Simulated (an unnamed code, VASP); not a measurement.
# One calculation of TiAl3, two programs

```xyz
16
Lattice="-3.9797 3.9797 3.9797 3.9797 -3.9797 3.9797 3.9797 3.9797 -3.9797" Properties=species:S:1:pos:R:3 pbc="T T T"
Ti    0.0000    0.0000    3.9797
Ti    0.0000    0.0000    0.0000
Ti    3.9797    0.0000    0.0000
Ti    0.0000    3.9797    0.0000
Al    1.9899    1.9899    0.0000
Al    1.9899    1.9899    3.9797
Al   -1.9899    1.9899    3.9797
Al    1.9899   -1.9899    3.9797
Al    1.9899    0.0000    1.9899
Al   -1.9899    3.9797    1.9899
Al    1.9899    3.9797    1.9899
Al    1.9899    3.9797   -1.9899
Al    0.0000    1.9899    1.9899
Al    3.9797   -1.9899    1.9899
Al    3.9797    1.9899   -1.9899
Al    3.9797    1.9899    1.9899
```

Alike in both runs: task single point; functional PBE; k mesh 5 × 5 × 5; occupations gaussian, width 0.1 eV; no spin polarisation.

|  | VASP | unnamed code |
| --- | --- | --- |
| version | VASP 6.6.1 | unnamed code |
| potentials or method | VASP PAW PBE potentials, release 64 (Ti_sv, Al), cutoff 520 eV | scalar-relativistic, plane waves, PAW |
| valence electrons in the cell | 84 | 84 |

|  | VASP | unnamed code | unnamed code less VASP |
| --- | --- | --- | --- |
| gap on the k mesh at the Fermi level (eV) | none | none | - |
| pressure (GPa) | 0.0 | 0.0 | -0.03 |

A gap of «none» marks a metal or a gap that the smearing closes.

Run times:

|  | VASP | unnamed code |
| --- | --- | --- |
| wall time | not given | 4.9 s |
| run on | 1 core | 4 threads |
| processor | Intel Xeon Platinum 8259CL (Skylake/Cascade Lake) | Intel Xeon at 2.7 GHz |
| launch command | `mpirun -np 1 vasp_std > vasp.out` | `dft run input.yaml --threads 4 --pin off --max-ram 10240MiB --backend cpu --events-out ev --progress --plain --runs-dir out` |

Each run was timed once on a host shared with other jobs, which can slow it. A run may also have computed things that aren't shown. The unnamed code was a development build.
